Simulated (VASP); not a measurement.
# Na (Im-3m) in VASP: notebook, part 2 of 2

VASP 6.6.1.

## (3) Relaxation of cell and atoms, LDA

This run uses another cell than the first one, of 37.98 Å³/atom.

Input file INCAR:

```
SYSTEM = Na
  PREC = Accurate
  ENCUT = 500
  EDIFF = 1E-7
  ISMEAR = 0
  SIGMA = 0.1
  LREAL = .FALSE.
  LASPH = .TRUE.
  NELM = 120
  ALGO = Normal
  ISIF = 3
  LWAVE = .FALSE.
  LCHARG = .FALSE.
  GGA = CA
  IBRION = 2
  NSW = 100
  EDIFFG = -0.002
  GGA_COMPAT = .FALSE.
  NELMIN = 4
```

Input file KPOINTS:

```
Automatic mesh
0
G
  12 12 12
  0 0 0
```

Input file POSCAR:

```
Na
1.0
   -2.1175000000      2.1175000000      2.1175000000
    2.1175000000     -2.1175000000      2.1175000000
    2.1175000000      2.1175000000     -2.1175000000
Na
1
Direct
    0.0000000000      0.0000000000      0.0000000000
```

Potentials or basis: VASP PAW LDA potentials, release 64 (Na_pv).

Started as:

```sh
cat potpaw_LDA.64/Na_pv/POTCAR > POTCAR
mpirun -np 1 vasp_std > vasp.out
```

OUTCAR:

```text
SYSTEM = Na
   PREC = Accurate
   ENCUT = 500
   EDIFF = 1E-7
   ISMEAR = 0
   LREAL = .FALSE.
   LASPH = .TRUE.
   NELM = 120
   ISIF = 3
   GGA = CA
   IBRION = 2
   NSW = 100
   EDIFFG = -0.002
   NELMIN = 4

 ion  position               nearest neighbor table
   1  0.000  0.000  0.000-

  LATTYP: Found a body centered cubic cell.
 ALAT       =     4.2350000000

  Lattice vectors:

 A1 = (  -2.1175000000,   2.1175000000,   2.1175000000)
 A2 = (   2.1175000000,  -2.1175000000,   2.1175000000)
 A3 = (   2.1175000000,   2.1175000000,  -2.1175000000)

Analysis of symmetry for initial positions (statically):
=====================================================================
 Subroutine PRICEL returns:
 Original cell was already a primitive cell.

 Routine SETGRP: Setting up the symmetry group for a
 body centered cubic supercell.

 Subroutine GETGRP returns: Found 48 space group operations
 (whereof 48 operations were pure point group operations)
 out of a pool of 48 trial point group operations.

The static configuration has the point symmetry O_h .

Analysis of symmetry for dynamics (positions and initial velocities):
=====================================================================
[... 165 lines left out ...]
  Total       -0.2295808     -0.2295808     -0.2295808      0.0000000      0.0000000      0.0000000
  in kB       -9.6853636     -9.6853636     -9.6853636      0.0000000      0.0000000      0.0000000
  external PRESSURE =      -9.6853636 kB  Pullay stress =       0.0000000 kB
[... 92 lines left out ...]
--------------------------------------- Ionic step        4  -------------------------------------------

 number of electron       7.0000010 magnetization

 Free energy of the ion-electron system (eV)
  ---------------------------------------------------
  ext. energy  EPLUGINS =         0.00000000
  ---------------------------------------------------
  free energy    TOTEN  =        -1.45343972 eV

  energy without entropy =       -1.44986168  energy(sigma->0) =       -1.45165070

 E-fermi :   0.4335     XC(G=0):  -7.0351

 val. band max:        0.3969851560   @ k =  -0.3333   0.4167   0.1667
 cond. band min:       0.5165173918   @ k =   0.3333   0.1667  -0.0000
 fundamental gap:      0.1195322358
 Fermi energy:         0.4335463383

 k-point     1 :       0.0000    0.0000    0.0000
  band No.  band energies     occupation
      1     -24.3894      2.00000
      2     -24.3894      2.00000
      3     -24.3894      2.00000
      4      -3.0408      2.00000
      5      12.8107      0.00000
      6      12.8107      0.00000
      7      12.8107      0.00000
[... 221 lines left out ...]
 k-point    24 :       0.4167    0.0833    0.0833
  band No.  band energies     occupation
      1     -24.4387      2.00000
      2     -24.4091      2.00000
      3     -24.3927      2.00000
      4       1.5089      0.00000
      5       2.0212      0.00000
      6       7.0588      0.00000
      7       8.3239      0.00000

 [... further k-points ...]

------------------------ aborting loop because EDIFF is reached ----------------------------------------

  FORCE on cell =-STRESS in cart. coord.  units (eV):
  Direction    XX          YY          ZZ          XY          YZ          ZX
  --------------------------------------------------------------------------------------
  -------------------------------------------------------------------------------------
  Total       -0.0003248     -0.0003248     -0.0003248     -0.0000000      0.0000000     -0.0000000
  in kB       -0.0156209     -0.0156209     -0.0156209     -0.0000000      0.0000000     -0.0000000
  external PRESSURE =      -0.0156209 kB  Pullay stress =       0.0000000 kB
[... 16 lines left out ...]
  FREE ENERGIE OF THE ION-ELECTRON SYSTEM (eV)
  ---------------------------------------------------
  free  energy   TOTEN  =        -1.4534397166 eV

  energy  without entropy=       -1.4498616789  energy(sigma->0) =       -1.45165070

 reached required accuracy - stopping structural energy minimisation
```

It took 65 s on 1 thread of Intel Xeon 8481C, shared host; peak memory 0.14 GiB.

Results:

```
Free energy                           : -1.4534 eV
Relaxed volume                        : 33.31 Å³/atom
Relaxed cell                          : a = 3.511 Å, b = 3.511 Å, c = 3.511 Å, α = 109.47°, β = 109.47°, γ = 109.47°
Space group after relaxing (to 0.1 Å) : Im-3m (No. 229)
Energy gained by relaxing             : 15.6 meV/atom
Ionic steps                           : 4
Pressure after relaxing               : 0.0 GPa
Band gap on the k mesh                : zero (an odd number of electrons rules out a gap without spin polarisation)
```

Step by step:
| step | energy change (eV) | largest force (eV/Å) | pressure (GPa) | volume (Å³) |
| --- | --- | --- | --- | --- |
| 1 | 0.0000 | 0.0000 | -0.97 | 37.98 |
| 2 | -0.0068 | 0.0000 | -0.78 | 36.73 |
| 3 | -0.0155 | 0.0000 | 0.04 | 33.15 |
| 4 | -0.0156 | 0.0000 | 0.00 | 33.31 |

Final structure:
```
Na
1.0
    -2.02697    2.02697    2.02697
     2.02697   -2.02697    2.02697
     2.02697    2.02697   -2.02697
Na
1
Direct
  0.00000 0.00000 0.00000
```

Levels at points of the mesh, in eV from the Fermi level:
```csv
k point,band 1,band 2,band 3,band 4,band 5,band 6,band 7
"(0.00, 0.00, 0.00)",-24.82,-24.82,-24.82,-3.47,12.38,12.38,12.38
"(0.50, 0.00, 0.00)",-24.88,-24.84,-24.82,0.85,1.34,8.68,9.81
"(0.50, 0.50, 0.50)",-24.86,-24.86,-24.86,4.79,4.79,5.26,5.26
```

LDA usually gives volumes a few per cent too small. Zero-point motion and thermal expansion aren't in these numbers.

## (4) Single point, LDA

Input file INCAR:

```
SYSTEM = Na
PREC = Accurate ; ENCUT = 500
EDIFF = 1E-6 ; ISMEAR = 0
SIGMA = 0.1 ; LREAL = .FALSE.
LASPH = .TRUE. ; NELM = 120
ALGO = Normal ; ISIF = 2
LWAVE = .FALSE. ; LCHARG = .FALSE.
GGA = CA ; NBANDS = 10
GGA_COMPAT = .FALSE.
```

KPOINTS is that of step 3.

Input file POSCAR:

```
Na
1.0
   -2.0274693444      2.0274693444      2.0274693444
    2.0274693444     -2.0274693444      2.0274693444
    2.0274693444      2.0274693444     -2.0274693444
Na
1
Direct
    0.0000000000      0.0000000000      0.0000000000
```

Potentials or basis: VASP PAW LDA potentials, release 64 (Na_pv).

Started as:

```sh
cat potpaw_LDA.64/Na_pv/POTCAR > POTCAR
mpirun -np 1 vasp_std > vasp.out
```

OUTCAR:

```text
SYSTEM = Na
   PREC = Accurate
   ENCUT = 500
   EDIFF = 1E-6
   ISMEAR = 0
   LREAL = .FALSE.
   LASPH = .TRUE.
   NELM = 120
   ISIF = 2
   GGA = CA

 ion  position               nearest neighbor table
   1  0.000  0.000  0.000-

  LATTYP: Found a body centered cubic cell.
 ALAT       =     4.0549386888

  Lattice vectors:

 A1 = (  -2.0274693444,   2.0274693444,   2.0274693444)
 A2 = (   2.0274693444,  -2.0274693444,   2.0274693444)
 A3 = (   2.0274693444,   2.0274693444,  -2.0274693444)

Analysis of symmetry for initial positions (statically):
=====================================================================
 Subroutine PRICEL returns:
 Original cell was already a primitive cell.

 Routine SETGRP: Setting up the symmetry group for a
 body centered cubic supercell.

 Subroutine GETGRP returns: Found 48 space group operations
 (whereof 48 operations were pure point group operations)
 out of a pool of 48 trial point group operations.

The static configuration has the point symmetry O_h .

Analysis of symmetry for dynamics (positions and initial velocities):
=====================================================================
 Subroutine PRICEL returns:
 Original cell was already a primitive cell.

 Routine SETGRP: Setting up the symmetry group for a
 body centered cubic supercell.

 Subroutine GETGRP returns: Found 48 space group operations
 (whereof 48 operations were pure point group operations)
 out of a pool of 48 trial point group operations.

The dynamic configuration has the point symmetry O_h .

 Subroutine INISYM returns: Found 48 space group operations
 (whereof 48 operations are pure point group operations),
 and found     1 'primitive' translations

----------------------------------------------------------------------------------------

                                     Primitive cell
[... 112 lines left out ...]
  Thomas-Fermi vector in A             =   2.103393
   LORBIT       =      0    0 simple, 1 ext, 2 COOP (PROOUT), +10 PAW based schemes
   GGA     = CA    functional components
   LHFCALC =     F    Hartree Fock is set to
   AEXX    =    0.0000 exact exchange contribution
   IVDW    =     0    specifies the selected vdW correction
   LEPSILON=     F    determine dielectric tensor
   LRPA    =     F    only Hartree local field effects (RPA)
 non-spin polarized calculation
 Gauss-broadening in eV      SIGMA  =   0.10
  energy-cutoff  :      500.00
  volume of cell :       33.34
 maximum number of plane-waves:       887
 NGX is ok and might be reduce to    28

 number of electron       7.0000010 magnetization

 Free energy of the ion-electron system (eV)
  ---------------------------------------------------
  ext. energy  EPLUGINS =         0.00000000
  ---------------------------------------------------
  free energy    TOTEN  =        -1.45313596 eV

  energy without entropy =       -1.44955704  energy(sigma->0) =       -1.45134650

 E-fermi :   0.4312     XC(G=0):  -7.0330

 val. band max:        0.3946415910   @ k =  -0.3333   0.4167   0.1667
 cond. band min:       0.5141263423   @ k =   0.3333   0.1667   0.0000
 fundamental gap:      0.1194847513
 Fermi energy:         0.4311938924

 k-point     1 :       0.0000    0.0000    0.0000
  band No.  band energies     occupation
      1     -24.3926      2.00000
      2     -24.3926      2.00000
      3     -24.3926      2.00000
      4      -3.0415      2.00000
      5      12.8032      0.00000
      6      12.8032      0.00000
      7      12.8032      0.00000
      8      13.9775      0.00000
      9      13.9775      0.00000
     10      14.6852      0.00000
[... 287 lines left out ...]
 k-point    24 :       0.4167    0.0833    0.0833
  band No.  band energies     occupation
      1     -24.4418      2.00000
      2     -24.4122      2.00000
      3     -24.3959      2.00000
      4       1.5063      0.00000
      5       2.0179      0.00000
      6       7.0539      0.00000
      7       8.3167      0.00000
      8      12.9165      0.00000
      9      13.7635      0.00000
     10      17.7515      0.00000

 [... further k-points ...]

------------------------ aborting loop because EDIFF is reached ----------------------------------------

  FORCE on cell =-STRESS in cart. coord.  units (eV):
  Direction    XX          YY          ZZ          XY          YZ          ZX
  --------------------------------------------------------------------------------------
  -------------------------------------------------------------------------------------
  Total       -0.0118756     -0.0118756     -0.0118756     -0.0000000     -0.0000000      0.0000000
  in kB       -0.5707461     -0.5707461     -0.5707461     -0.0000000     -0.0000000      0.0000000
  external PRESSURE =      -0.5707461 kB  Pullay stress =       0.0000000 kB

 VOLUME and BASIS-vectors are now :
 -----------------------------------------------------------------------------
  energy-cutoff  :      500.00
  volume of cell :       33.34
      direct lattice vectors                 reciprocal lattice vectors
    -2.027469344  2.027469344  2.027469344     0.000000000  0.246612853  0.246612853
     2.027469344 -2.027469344  2.027469344     0.246612853  0.000000000  0.246612853
     2.027469344  2.027469344 -2.027469344     0.246612853  0.246612853  0.000000000

 POSITION                                       TOTAL-FORCE (eV/Angst)
 -----------------------------------------------------------------------------------
      0.00000      0.00000      0.00000        -0.000000      0.000000     -0.000000
 -----------------------------------------------------------------------------------
    total drift:                               -0.000000     -0.000000     -0.000000

  FREE ENERGIE OF THE ION-ELECTRON SYSTEM (eV)
  ---------------------------------------------------
  free  energy   TOTEN  =        -1.4531359575 eV

  energy  without entropy=       -1.4495570395  energy(sigma->0) =       -1.45134650
```

stdout:

```text
POSCAR found type information on POSCAR Na
 POSCAR found :  1 types and       1 ions
 scaLAPACK will be used
 LDA part: xc-table for (Slater(with rela. corr.)+CA(PZ))
 , standard interpolation
 POSCAR, INCAR and KPOINTS ok, starting setup
 FFT: planning ... GRIDC
 FFT: planning ... GRID_SOFT
 FFT: planning ... GRID
 WAVECAR not read
 entering main loop
```

It took 13 s on 1 thread of Intel Xeon (Emerald Rapids), shared host; peak memory 0.14 GiB.

Results:

```yaml
Free_energy: -1.4531 eV
Pressure: -0.1 GPa
Band_gap_on_the_k_mesh: zero (an odd number of electrons rules out a gap without spin polarisation)
```

The gap in the log of VASP goes by the Fermi energy; the results here count the filled bands.